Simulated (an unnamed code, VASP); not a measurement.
**Two plane-wave programs on Lu3Si**

The input POSCAR:

```
Lu3Si
1.0
    4.4939900000     -0.0303100000      0.0560000000
   -0.0303100000      4.5834100000     -0.0851100000
    0.0560000000     -0.0851100000      4.5012600000
Lu Si
3 1
Direct
    0.9987000000      0.4962900000      0.5075500000
    0.4982271044      0.0105313194      0.4775105463
    0.4987000000      0.5061700000      0.9845700000
    0.0142700000      0.9978500000      0.0080600000
```

The input INCAR.step1:

```
SYSTEM = Lu3Si
ALGO     = Normal         ! electronic algorithm
EDIFF    = 1E-4           ! SCF threshold, eV
ENCUT    = 520            ! plane-wave cutoff, eV
GGA      = PE             ! functional
ISMEAR   = 1              ! smearing method
LASPH    = .TRUE.         ! aspherical terms in the spheres
LCHARG   = .FALSE.        ! write CHGCAR
LREAL    = .FALSE.        ! projectors in reciprocal space
LWAVE    = .TRUE.         ! write WAVECAR
NBANDS   = 48             ! bands
NELM     = 100            ! most SCF steps
PREC     = Accurate       ! precision mode
SIGMA    = 0.1            ! smearing width, eV
```

INCAR.step2

```
SYSTEM = Lu3Si
ALGO     = Normal         ! electronic algorithm
EDIFF    = 1E-6           ! SCF threshold, eV
ENCUT    = 520            ! plane-wave cutoff, eV
ISIF     = 2              ! what is computed and relaxed
ISMEAR   = 1              ! smearing method
ISTART   = 1            
LASPH    = .TRUE.         ! aspherical terms in the spheres
LCHARG   = .TRUE.         ! write CHGCAR
LELF     = .TRUE.         ! ELF
LMIXTAU  = .TRUE.       
LREAL    = .FALSE.        ! projectors in reciprocal space
LVHAR    = .TRUE.       
LWAVE    = .FALSE.        ! write WAVECAR
METAGGA  = R2SCAN         ! meta-GGA
NBANDS   = 48             ! bands
NELM     = 100            ! most SCF steps
PREC     = Accurate       ! precision mode
SIGMA    = 0.1            ! smearing width, eV
```

File KPOINTS:

```
k-points
0
G
  4 4 4
  0 0 0
```

Input for the unnamed code:

```yaml
crystal:
  lattice:
    - [4.49399, -0.03031, 0.056]
    - [-0.03031, 4.58341, -0.08511]
    - [0.056, -0.08511, 4.50126]
  atoms:
    - { symbol: Lu, position: [0.9987, 0.49629, 0.50755] }
    - { symbol: Lu, position: [0.498227104442932, 0.010531319352448233, 0.4775105463228702] }
    - { symbol: Lu, position: [0.4987, 0.50617, 0.98457] }
    - { symbol: Si, position: [0.01427, 0.99785, 0.00806] }
basis:
  ecutwfc: 650.0
  xc_grid: 2
kpoints:
  mp_grid:
    grid: [4, 4, 4]
hamiltonian:
  xc: r2scan
scf:
  convergence:
    dr2_threshold: 1.0e-09
  occupations:
    method: cold
    width: 0.1
output:
  forces: true
  stress: true
```

Alike in both runs: task single point; functional r2SCAN; k mesh 4 × 4 × 4; no spin polarisation.

|  | VASP | unnamed code |
| --- | --- | --- |
| version | VASP 6.6.1 | unnamed code |
| potentials or method | VASP PAW PBE potentials, release 64 (Lu, Si), cutoff 520 eV | plane waves, PAW |
| occupations | methfessel-paxton of order 1, width 0.1 eV | cold, width 0.1 eV |
| valence electrons in the cell | 79 | 79 |

The unnamed code gave:

```
pressure (GPa)                                                : -0.9
traceless stress, the component that is largest in VASP (GPa) : 1.55
rms of the force components (eV/Å)                            : 0.265
```

**Question.** Which values does VASP return?

**Answer.** Pressure (GPa): -0.6; traceless stress, the component that is largest in VASP (GPa): 1.60; rms of the force components (eV/Å): 0.265.

VASP's potentials were made for PBE, not for r2SCAN. Atom by atom the forces differ by 0.010 eV/Å (rms over components). The unnamed code's warnings: stress scf threshold loose.

Neither program's run includes spin-orbit coupling.
